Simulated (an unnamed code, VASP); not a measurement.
## One calculation of MgSe, two programs

```xyz
2
Lattice="0.0000 2.9357 2.9357 2.9357 0.0000 2.9357 2.9357 2.9357 0.0000" Properties=species:S:1:pos:R:3 pbc="T T T"
Mg    0.0000    0.0000    0.0000
Se    1.4678    1.4678    1.4678
```

Alike in both runs: task single point; functional LDA; k mesh 8 × 8 × 8; occupations gaussian, width 0.02 eV; no spin polarisation.

```csv
,VASP,unnamed code
version,VASP 6.6.1,unnamed code
potentials or method,"VASP PAW LDA potentials, release 64 (Mg, Se), cutoff 600 eV","scalar-relativistic, plane waves, PAW"
valence electrons in the cell,8,26
```

VASP gave:

```
gap on the k mesh at the Fermi level (eV) : 2.57
least direct gap on the mesh (eV)         : 2.57
pressure (GPa)                            : -0.2
```

Question: What did the unnamed code give for the same quantities?

Answer: gap on the k mesh at the Fermi level (eV): 2.55; least direct gap on the mesh (eV): 2.55; pressure (GPa): 0.0.

LDA's correlation is that of Perdew and Zunger in VASP and of Perdew and Wang (1992) in the unnamed code. VASP's potentials hold 8 valence electrons a cell and the unnamed code's 26, so a difference there can come from the potentials and not from the codes.

Run times:

- unnamed code: 1.9 s of wall time on 4 threads of an Intel Xeon at 2.7 GHz, started by `dft run input.yaml --threads 4 --pin off --max-ram 8192MiB --backend cpu --events-out ev --progress --plain --runs-dir out`.

Each time is that of a single run on a shared host, so it is rough. A run may also have computed things that aren't shown. The unnamed code was a development build. These times show the scale of the cost.
